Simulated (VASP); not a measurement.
Runs of VASP 6.6.1 on Bi. The structure is that of space group R-3m (No. 166), or close to it. The cells are those of the table. 

```csv
task,cell,cutoff (eV),gap on the mesh (eV),pressure (GPa),largest force (eV/Å)
single point,"a = 4.730 Å, angles 57.2°, 2 atoms",520,none,-1.3,0.11
single point,"a = 4.682 Å, angles 57.2°, 2 atoms",520,none,(b),0.25
single point,"a = 4.790 Å, angles 58.5°, 2 atoms",520,none,-4.2,0.13
single point,"a = 4.777 Å, angles 57.2°, 2 atoms",520,none,(a),0.03
single point,"a = 4.717 Å, angles 56.4°, 2 atoms",520,none,0.3,0.22
single point,"a = 4.779 Å, angles 56.8°, 2 atoms",520,none,-2.1,-
single point,"a = 4.760 Å, angles 57.7°, 2 atoms",520,none,-2.7,0.01
electric field gradients,"a = 4.713 Å, angles 57.7°, 2 atoms",400,none,-1.4,0.12
electric field gradients,"a = 4.760 Å, angles 57.7°, 2 atoms",520,none,-2.7,0.01
single point,"a = 4.680 Å, angles 58.1°, 2 atoms",520,none,-0.9,0.18
```

Alike in all rows: level LDA; potentials or basis VASP PAW LDA potentials, release 64 (Bi_d); no spin polarisation; k mesh 11 × 11 × 11; smearing fermi-dirac 0.03 eV.

**Question.** Fill in the values left out.

**Answer.** (a) -2.6; (b) 0.2.

Caveats: spin-orbit coupling is left out, which moves the levels of the heavy elements; the cell stands under tension (at least some runs).

A k mesh can miss the band edges, and the runs leave out spin-orbit coupling on Bi.

A gap of «none» marks levels without a gap at the run's occupations.

Run times: 10 timed runs behind this (inputs of 2 atoms) took 56 s to 6.1 min of wall time each (median 3.3 min), on one MPI rank of various AMD EPYC and Intel Xeon processors. Launch command: `mpirun -np 1 vasp_std > vasp.out`. The hosts were shared with other jobs.
